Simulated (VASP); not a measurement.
# MoS2 (P6_3/mmc) in VASP: a series of runs

The runs below take MoS2 through relaxation of shape and atoms at fixed volume, single point, with PBE+D3(BJ), HSE06.

All numbers are computed with VASP 6.6.1; they aren't measurements. Logs are shortened: lines on timing, memory, paths and dates and some standing lists are left out, and cuts for length are marked.

**Experimental background.**

“Multiwavelength excitation Raman Scattering Analysis of bulk and 2 dimensional MoS2: Vibrational properties of atomically thin MoS2 layers”, 2015, arxiv:1506.03228 reports, for a bulk crystal of MoS2 at 300 K: band gap 1.3 eV (indirect).

The runs below are set against these values where they give the same quantity.

## (1) The cell of the first run

The structure is hexagonal, space group P6_3/mmc (No. 194). The conventional cell has a = 3.117 Å, b = 3.117 Å, c = 11.968 Å, α = 90.00°, β = 90.00°, γ = 120.00°. Within 3.2 Å of Mo (site symmetry -6m2) lie 6 S at 2.38 Å and 6 Mo at 3.12 Å. S (site symmetry 3m) has 3 Mo at 2.38 Å and 7 S at 3.10 to 3.12 Å within 3.2 Å.

## (2) Relaxation of shape and atoms at fixed volume, PBE+D3(BJ) (16.79 Å³/atom)

Input file INCAR:

```
ALGO     = Normal         # electronic algorithm
EDIFF    = 1E-6           # SCF threshold, eV
EDIFFG   = -0.01          # ionic threshold
ENCUT    = 600            # plane-wave cutoff, eV
GGA      = PE             # functional
IBRION   = 2              # ionic algorithm
ISIF     = 4              # what is computed and relaxed
ISMEAR   = 0              # smearing method
IVDW     = 12             # dispersion correction
LASPH    = True           # aspherical terms in the spheres
LCHARG   = False          # write CHGCAR
LREAL    = False          # projectors in reciprocal space
LWAVE    = False          # write WAVECAR
NELM     = 60             # most SCF steps
NSW      = 50             # ionic steps
PREC     = Accurate       # precision mode
SIGMA    = 0.02           # smearing width, eV
```

Input file KPOINTS:

```
k-points
0
Gamma
  12 12 4
```

Input file POSCAR:

```
MoS2
1.0
    3.1173577375      0.0000000000      0.0000000000
   -1.5586788687      2.6997109933      0.0000000000
    0.0000000000      0.0000000000     11.9677236887
Mo S
2 4
Direct
    0.3333333333      0.6666666667      0.2500000000
    0.6666666667      0.3333333333      0.7500000000
    0.3333333333      0.6666666667      0.6204901702
    0.6666666667      0.3333333333      0.1204901702
    0.3333333333      0.6666666667      0.8795098298
    0.6666666667      0.3333333333      0.3795098298
```

Potentials or basis: VASP PAW PBE potentials, release 64 (Mo_sv, S).

Started as:

```sh
$ cat potpaw_PBE.64/Mo_sv/POTCAR potpaw_PBE.64/S/POTCAR > POTCAR
$ mpirun -np 1 vasp_std > vasp.out
```

OUTCAR:

```text
EDIFF = 1E-6
   EDIFFG = -0.01
   ENCUT = 600
   GGA = PE
   IBRION = 2
   ISIF = 4
   ISMEAR = 0
   IVDW = 12
   LASPH = True
   LREAL = False
   NELM = 60
   NSW = 50
   PREC = Accurate
 IVDW          = 12

 ion  position               nearest neighbor table
   1  0.333  0.667  0.250-   4 2.38   6 2.38   4 2.38   6 2.38   4 2.38   6 2.38
   2  0.667  0.333  0.750-   3 2.38   5 2.38   3 2.38   5 2.38   3 2.38   5 2.38
   3  0.333  0.667  0.620-   2 2.38   2 2.38   2 2.38
   4  0.667  0.333  0.120-   1 2.38   1 2.38   1 2.38
   5  0.333  0.667  0.880-   2 2.38   2 2.38   2 2.38
   6  0.667  0.333  0.380-   1 2.38   1 2.38   1 2.38

  LATTYP: Found a hexagonal cell.
 ALAT       =     3.1173577375
 C/A-ratio  =     3.8390600940

  Lattice vectors:

 A1 = (   3.1173577375,   0.0000000000,   0.0000000000)
 A2 = (  -1.5586788687,   2.6997109933,   0.0000000000)
 A3 = (   0.0000000000,   0.0000000000,  11.9677236887)

Analysis of symmetry for initial positions (statically):
=====================================================================
 Subroutine PRICEL returns:
 Original cell was already a primitive cell.

 Routine SETGRP: Setting up the symmetry group for a
 hexagonal supercell.

 Subroutine GETGRP returns: Found 24 space group operations
 (whereof 12 operations were pure point group operations)
 out of a pool of 24 trial point group operations.

The static configuration has the point symmetry D_3d.
 The point group associated with its full space group is D_6h.

Analysis of symmetry for dynamics (positions and initial velocities):
=====================================================================
 Subroutine PRICEL returns:
 Original cell was already a primitive cell.

 Routine SETGRP: Setting up the symmetry group for a
 hexagonal supercell.

 Subroutine GETGRP returns: Found 24 space group operations
 (whereof 12 operations were pure point group operations)
 out of a pool of 24 trial point group operations.

The dynamic configuration has the point symmetry D_3d.
 The point group associated with its full space group is D_6h.

 Subroutine INISYM returns: Found 24 space group operations
 (whereof 12 operations are pure point group operations),
 and found     1 'primitive' translations

----------------------------------------------------------------------------------------

                                     Primitive cell

  volume of cell :     100.7199

  direct lattice vectors                    reciprocal lattice vectors
     3.117357737  0.000000000  0.000000000     0.320784486  0.185205009  0.000000000
    -1.558678869  2.699710993  0.000000000     0.000000000  0.370410019  0.000000000
[... 80 lines left out ...]
   ions per type =               2   4
   NGX,Y,Z   is equivalent  to a cutoff of  14.93, 14.93, 13.34 a.u.
   NGXF,Y,Z  is equivalent  to a cutoff of  29.86, 29.86, 26.67 a.u.
 SYSTEM =  unknown system
   PREC   = accura    normal or accurate (medium, high low for compatibility)
   ISTART =      0    job   : 0-new  1-cont  2-samecut
   ICHARG =      2    charge: 1-file 2-atom 10-const
   ISPIN  =      1    spin polarized calculation?
   LNONCOLLINEAR =      F non collinear calculations
   LSORBIT =      F    spin-orbit coupling
   LASPH  =      T    aspherical Exc in radial PAW
   ENCUT  =  600.0 eV  44.10 Ry    6.64 a.u.   6.23  6.23 23.90*2*pi/ulx,y,z
   NELM   =     60;   NELMIN=  2; NELMDL= -5     # of ELM steps
   EDIFF  = 0.1E-05   stopping-criterion for ELM
   LREAL  =      F    real-space projection
   EDIFFG = -.1E-01   stopping-criterion for IOM
   NSW    =     50    number of steps for IOM
   IBRION =      2    ionic relax: 0-MD 1-quasi-New 2-CG
   NFREE  =      1    steps in history (QN), initial steepest desc. (CG)
   ISIF   =      4    stress and relaxation
   ISYM   =      2    0-nonsym 1-usesym 2-fastsym
   POTIM  = 0.5000    time-step for ionic-motion
   TEBEG  =    0.0;   TEEND  =   0.0 temperature during run
   PSTRESS=    0.0 pullay stress
   NELECT =      52.0000    total number of electrons
   NUPDOWN=      -1.0000    fix difference up-down
   EMIN   =  10.00;   EMAX   =-10.00  energy-range for DOS
   EFERMI =   0.00;   METHOD = LEGACY
   ISMEAR =     0;   SIGMA  =   0.02  broadening in eV -4-tet -1-fermi 0-gaus
   EFERMI_NEDOS =   21; number of points for ismear=-14 and -15
   IALGO  =     38    algorithm
   IMIX   =      4    mixing-type and parameters
     AMIX     =   0.40;   BMIX     =  1.00
     AMIX_MAG =   1.60;   BMIX_MAG =  1.00
  volume/ion in A,a.u.               =      16.79       113.28
  Fermi-wavevector in a.u.,A,eV,Ry     =   1.313321  2.481816 23.467482  1.724811
  Thomas-Fermi vector in A             =   2.443652
   LORBIT       =      0    0 simple, 1 ext, 2 COOP (PROOUT), +10 PAW based schemes
   GGA     = PE    functional components
   LHFCALC =     F    Hartree Fock is set to
   AEXX    =    0.0000 exact exchange contribution
   IVDW    =    12    specifies the selected vdW correction
   LEPSILON=     F    determine dielectric tensor
   LRPA    =     F    only Hartree local field effects (RPA)
 conjugate gradient relaxation of ions
 non-spin polarized calculation
 Gauss-broadening in eV      SIGMA  =   0.02
  energy-cutoff  :      600.00
  volume of cell :      100.72
 maximum number of plane-waves:      3396
 NGX is ok and might be reduce to    28

--------------------------------------- Ionic step        1  -------------------------------------------

 number of electron      52.0000003 magnetization

 Free energy of the ion-electron system (eV)
  ---------------------------------------------------
  ext. energy  EPLUGINS =         0.00000000
  ---------------------------------------------------
  free energy    TOTEN  =       -43.41601749 eV

  energy without entropy =      -43.41601749  energy(sigma->0) =      -43.41601749

------------------------ aborting loop because EDIFF is reached ----------------------------------------

 Edisp (eV)   -2.70900

 E8    (eV) :    -1.0922
[... 211 lines left out ...]
--------------------------------------- Ionic step        6  -------------------------------------------

 number of electron      51.9999996 magnetization

 Free energy of the ion-electron system (eV)
  ---------------------------------------------------
  ext. energy  EPLUGINS =         0.00000000
  ---------------------------------------------------
  free energy    TOTEN  =       -43.44542114 eV

  energy without entropy =      -43.44542114  energy(sigma->0) =      -43.44542114

 E-fermi :   8.7166     XC(G=0): -11.2088

 val. band max:        8.4337836956   @ k =   0.0000   0.0000   0.0000
 cond. band min:       9.1108817580   @ k =   0.1667   0.1667   0.0000
 fundamental gap:      0.6770980624
 Fermi energy:         8.7166356023

 k-point     1 :       0.0000    0.0000    0.0000
  band No.  band energies     occupation
      1     -53.1646      2.00000
      2     -53.1646      2.00000
      3     -27.3405      2.00000
      4     -27.3403      2.00000
      5     -27.0817      2.00000
      6     -27.0817      2.00000
[... 805 lines left out ...]
     30      10.3592      0.00000
     31      11.0494      0.00000

 [... further k-points ...]

------------------------ aborting loop because EDIFF is reached ----------------------------------------

 Edisp (eV)   -2.71029

 E8    (eV) :    -1.0927
[... 29 lines left out ...]
  FREE ENERGIE OF THE ION-ELECTRON SYSTEM (eV)
  ---------------------------------------------------
  free  energy   TOTEN  =       -46.1557119641 eV

  energy  without entropy=      -46.1557119641  energy(sigma->0) =      -46.15571196

 reached required accuracy - stopping structural energy minimisation
```

OSZICAR:

```text
N       E                     dE             d eps       ncg     rms          rms(c)
DAV:   1     0.504649113654E+03    0.50465E+03   -0.32020E+04  3790   0.180E+03
DAV:   2    -0.176194696924E+02   -0.52227E+03   -0.51118E+03  4270   0.432E+02
[... 50 lines left out ...]
   5 F= -.46155670E+02 E0= -.46155670E+02  d E =-.946793E-02
       N       E                     dE             d eps       ncg     rms          rms(c)
DAV:   1    -0.434457184678E+02   -0.39334E-03   -0.17355E-02  3564   0.847E-01    0.146E-01
DAV:   2    -0.434454921137E+02    0.22635E-03   -0.15854E-03  4141   0.226E-01    0.888E-02
DAV:   3    -0.434454398189E+02    0.52295E-04   -0.15417E-04  4115   0.746E-02    0.306E-02
DAV:   4    -0.434454210772E+02    0.18742E-04   -0.67942E-05  4058   0.441E-02    0.209E-02
DAV:   5    -0.434454211394E+02   -0.62144E-07   -0.45600E-06  3576   0.116E-02
   6 F= -.46155712E+02 E0= -.46155712E+02  d E =-.951013E-02
```

CONTCAR:

```text
MoS2
   1.00000000000000
     3.1338953422452289    0.0000000000034436   -0.0000000000000000
    -1.5669476710693668    2.7140329791180435   -0.0000000000000000
     0.0000000000000000    0.0000000000000000   11.8417492983999431
  Mo              S
     2     4
Direct
     0.3333333332999970    0.6666666667000030    0.2500000000000000
     0.6666666667000030    0.3333333332999970    0.7500000000000000
     0.3333333332999970    0.6666666667000030    0.6177565484426180
     0.6666666667000030    0.3333333332999970    0.1177565484426179
     0.3333333332999970    0.6666666667000030    0.8822434515573820
     0.6666666667000030    0.3333333332999970    0.3822434515573820

  0.00000000E+00  0.00000000E+00  0.00000000E+00
  0.00000000E+00  0.00000000E+00  0.00000000E+00
  0.00000000E+00  0.00000000E+00  0.00000000E+00
  0.00000000E+00  0.00000000E+00  0.00000000E+00
  0.00000000E+00  0.00000000E+00  0.00000000E+00
  0.00000000E+00  0.00000000E+00  0.00000000E+00
```

Wall time 21 min (1 thread of AMD EPYC 7R13, shared host); peak memory 0.39 GiB.

Results:

* Free energy: -46.1557 eV
* Energy gained by relaxing: 5.1 meV/atom
* Ionic steps: 6
* Pressure after relaxing: 1.7 GPa
* Largest force after relaxing: 0.007 eV/Å
* Band gap on the k mesh: 0.68 eV (least direct gap 1.74 eV)
* Dispersion energy per atom: -0.452 eV

Forces on the atoms (eV/Å):
```
Mo   0.000  0.000  0.000
Mo   0.000  0.000  0.000
S    0.000  0.000 -0.007
S    0.000  0.000 -0.007
S    0.000  0.000  0.007
S    0.000  0.000  0.007
```

The path:
```
step  energy change (eV)  largest force (eV/Å)  pressure (GPa)  volume (Å³)
   1              0.0000                0.4986            4.92       100.72
   2             -0.0208                0.0349            2.34       100.72
   3             -0.0212                0.0272            2.63       100.72
   4             -0.0292                0.0155            2.05       100.72
   5             -0.0307                0.0052            1.64       100.72
   6             -0.0307                0.0065            1.69       100.72
```

Final structure:
```cif
data_structure
_symmetry_space_group_name_H-M 'P 1'
_symmetry_Int_Tables_number 1
_cell_length_a 3.1339
_cell_length_b 3.1339
_cell_length_c 11.8417
_cell_angle_alpha 90.000
_cell_angle_beta 90.000
_cell_angle_gamma 120.000
_cell_volume 100.72
loop_
_atom_site_label
_atom_site_type_symbol
_atom_site_fract_x
_atom_site_fract_y
_atom_site_fract_z
_atom_site_occupancy
Mo1 Mo 0.33333 0.66667 0.25000 1
Mo2 Mo 0.66667 0.33333 0.75000 1
S1 S 0.33333 0.66667 0.61776 1
S2 S 0.66667 0.33333 0.11776 1
S3 S 0.33333 0.66667 0.88224 1
S4 S 0.66667 0.33333 0.38224 1
```

A k mesh can miss the band edges.

(Part 1 of 2 ends here.)
